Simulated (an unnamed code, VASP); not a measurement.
## ZnO2 in VASP and in the unnamed code

File INCAR:

```
SYSTEM = ZnO2
PREC     = Accurate       ! precision mode
ENCUT    = 600            ! plane-wave cutoff, eV
EDIFF    = 1E-6           ! SCF threshold, eV
ISMEAR   = 0              ! smearing method
SIGMA    = 0.05           ! smearing width, eV
LREAL    = .False.        ! projectors in reciprocal space
LASPH    = .True.         ! aspherical terms in the spheres
NELM     = 120            ! most SCF steps
ALGO     = Normal         ! electronic algorithm
ISIF     = 2              ! what is computed and relaxed
LWAVE    = .False.        ! write WAVECAR
LCHARG   = .False.        ! write CHGCAR
GGA      = PS             ! functional
NBANDS   = 60             ! bands
GGA_COMPAT= .False.
```

File KPOINTS:

```
Automatic mesh
0
Gamma
  6 6 6
  0 0 0
```

File POSCAR:

```
ZnO2
1.0
    4.9615949557      0.2045528122      0.2045528122
    0.2045528122      4.9615949557      0.2045528122
    0.2045528122      0.2045528122      4.9615949557
Zn O
4 8
Direct
    0.0000000000      0.5000000000      0.5000000000
    0.5000000000      0.5000000000      0.0000000000
    0.5000000000      0.0000000000      0.5000000000
    0.0000000000      0.0000000000      0.0000000000
    0.4125424087      0.0874575913      0.9125424087
    0.0874575913      0.9125424087      0.4125424087
    0.9125424087      0.4125424087      0.0874575913
    0.5874575913      0.5874575913      0.5874575913
    0.4125424087      0.4125424087      0.4125424087
    0.0874575913      0.5874575913      0.9125424087
    0.9125424087      0.0874575913      0.5874575913
    0.5874575913      0.9125424087      0.0874575913
```

Input for the unnamed code:

```yaml
crystal:
  lattice:
    - [4.9615949557, 0.2045528122, 0.2045528122]
    - [0.2045528122, 4.9615949557, 0.2045528122]
    - [0.2045528122, 0.2045528122, 4.9615949557]
  atoms:
    - { symbol: Zn, position: [0.0, 0.5, 0.5] }
    - { symbol: Zn, position: [0.5, 0.5, 0.0] }
    - { symbol: Zn, position: [0.5, 0.0, 0.5] }
    - { symbol: Zn, position: [0.0, 0.0, 0.0] }
    - { symbol: O, position: [0.4125424087, 0.0874575913, 0.9125424087] }
    - { symbol: O, position: [0.0874575913, 0.9125424087, 0.4125424087] }
    - { symbol: O, position: [0.9125424087, 0.4125424087, 0.0874575913] }
    - { symbol: O, position: [0.5874575913, 0.5874575913, 0.5874575913] }
    - { symbol: O, position: [0.4125424087, 0.4125424087, 0.4125424087] }
    - { symbol: O, position: [0.0874575913, 0.5874575913, 0.9125424087] }
    - { symbol: O, position: [0.9125424087, 0.0874575913, 0.5874575913] }
    - { symbol: O, position: [0.5874575913, 0.9125424087, 0.0874575913] }
basis:
  ecutwfc: 520.0
kpoints:
  mp_grid: { grid: [6, 6, 6] }
hamiltonian:
  xc: pbesol
  pseudopotentials: { kind: paw, paw: { folder: soft_1 } }
scf:
  occupations: { method: gaussian, width: 0.05 }
output:
  forces: true
  stress: true
  eigenvalues: true
```

Alike in both runs: task single point; functional PBEsol; k mesh 6 × 6 × 6; occupations gaussian, width 0.05 eV; no spin polarisation.

```csv
,VASP,unnamed code
version,VASP 6.6.1,unnamed code
potentials or method,"VASP PAW PBE potentials, release 64 (Zn, O)","scalar-relativistic, plane waves, PAW"
plane-wave cutoff (eV),600,520
valence electrons in the cell,96,96
```

```tsv
	VASP	unnamed code	unnamed code less VASP
gap on the k mesh at the Fermi level (eV)	0.43	0.45	+0.015
least direct gap on the mesh (eV)	0.76	0.77	+0.017
pressure (GPa)	-6.5	-7.2	-0.77
traceless stress, the component that is largest in VASP (GPa)	-7.83	-7.76	+0.077
rms of the force components (eV/Å)	0.498	0.462	-0.0359
```

VASP's potentials were made for PBE, not for PBEsol, and the unnamed code warns of the same on its side. Atom by atom the forces differ by 0.087 eV/Å (rms over components).

How long it took:

|  | VASP | unnamed code |
| --- | --- | --- |
| wall time | not given | 16 s |
| run on | 1 core | 4 threads |
| processor | virtual AMD Turin | Arm Neoverse N1 |
| launch command | `mpirun -np 1 vasp_std > vasp.out` | `dft run input.yaml --threads 4 --pin off --max-ram 8192MiB --backend cpu --events-out ev --progress --plain --runs-dir out` |

Each time is that of a single run on a shared host, so it is rough. A run may also have computed things that aren't shown. The unnamed code was a development build. These times show the scale of the cost.
